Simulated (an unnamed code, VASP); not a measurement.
# CsCaH3 in VASP and in the unnamed code

The input INCAR:

```
PREC = Accurate ; ENCUT = 500
EDIFF = 1E-6 ; ISMEAR = 0
SIGMA = 0.01 ; LREAL = False
LASPH = True ; NELM = 120
ALGO = Normal ; ISIF = 2
LWAVE = False ; LCHARG = True
LELF = True ; LVHAR = True
NBANDS = 19 ; GGA_COMPAT = False
```

The input KPOINTS:

```
Automatic mesh
0
Gamma
  3 3 3
```

POSCAR

```
CsCaH3
1.0
    4.6211860000      0.0000000000      0.0000000000
    0.0000000000      4.6211860000      0.0000000000
    0.0000000000      0.0000000000      4.6211860000
Cs Ca H
1 1 3
Direct
    0.0000000000      0.0000000000      0.0000000000
    0.5000000000      0.5000000000      0.5000000000
    0.5000000000      0.0000000000      0.5000000000
    0.0000000000      0.5000000000      0.5000000000
    0.5000000000      0.5000000000      0.0000000000
```

Input for the unnamed code:

```yaml
crystal:
  lattice:
    - [4.621186, 0.0, 0.0]
    - [0.0, 4.621186, 0.0]
    - [0.0, 0.0, 4.621186]
  atoms:
    - { symbol: Cs, position: [0.0, 0.0, 0.0] }
    - { symbol: Ca, position: [0.5, 0.5, 0.5] }
    - { symbol: H, position: [0.5, 0.0, 0.5] }
    - { symbol: H, position: [0.0, 0.5, 0.5] }
    - { symbol: H, position: [0.5, 0.5, 0.0] }
kpoints:
  mp_grid:
    grid: [3, 3, 3]
hamiltonian:
  xc: lda
  pseudopotentials:
    kind: paw
scf:
  occupations:
    method: fixed
output:
  stress: true
```

Alike in both runs: task single point; functional LDA; k mesh 3 × 3 × 3; no spin polarisation.

```csv
,VASP,unnamed code
version,VASP 6.6.1,unnamed code
potentials or method,"VASP PAW LDA potentials, release 64 (Cs_sv, Ca_sv, H), cutoff 500 eV","plane waves, PAW"
occupations,"gaussian, width 0.01 eV",fixed
valence electrons in the cell,22,22
```

```csv
,VASP,unnamed code,unnamed code less VASP
pressure (GPa),-2.4,-2.4,-0.02
```

LDA's correlation is that of Perdew and Zunger in VASP and of Perdew and Wang (1992) in the unnamed code.

The k mesh is coarse, so the values compare programs but aren't converged. Neither program's run includes spin-orbit coupling.
